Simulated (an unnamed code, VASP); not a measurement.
## One calculation of C, two programs

```
CELL_PARAMETERS angstrom
1.23520 -2.13865 0.00000
1.23520 2.13865 0.00000
0.00000 0.00000 6.58393
ATOMIC_POSITIONS crystal
C 0.08327 0.91673 0.75000
C 0.58327 0.41673 0.25000
C 0.91673 0.08327 0.25000
C 0.41673 0.58327 0.75000
```

Alike in both runs: functional BLYP; dispersion D3(BJ); k mesh 11 × 11 × 4; occupations fermi-dirac, width 0.15 eV; no spin polarisation.

The unnamed code relaxed the structure, and its values are those at the end. VASP's run is a single point on that final structure, the one shown.

|  | VASP | unnamed code |
| --- | --- | --- |
| version | VASP 6.6.1 | unnamed code |
| potentials or method | VASP PAW PBE potentials, release 64 (C), cutoff 520 eV | plane waves, PAW |
| valence electrons in the cell | 16 | 16 |

VASP gave:

- pressure (GPa): 0.3

Question: What did the unnamed code give for the same quantities?

Answer: Pressure (GPa): 0.0.

VASP's potentials were made for PBE, not for BLYP.
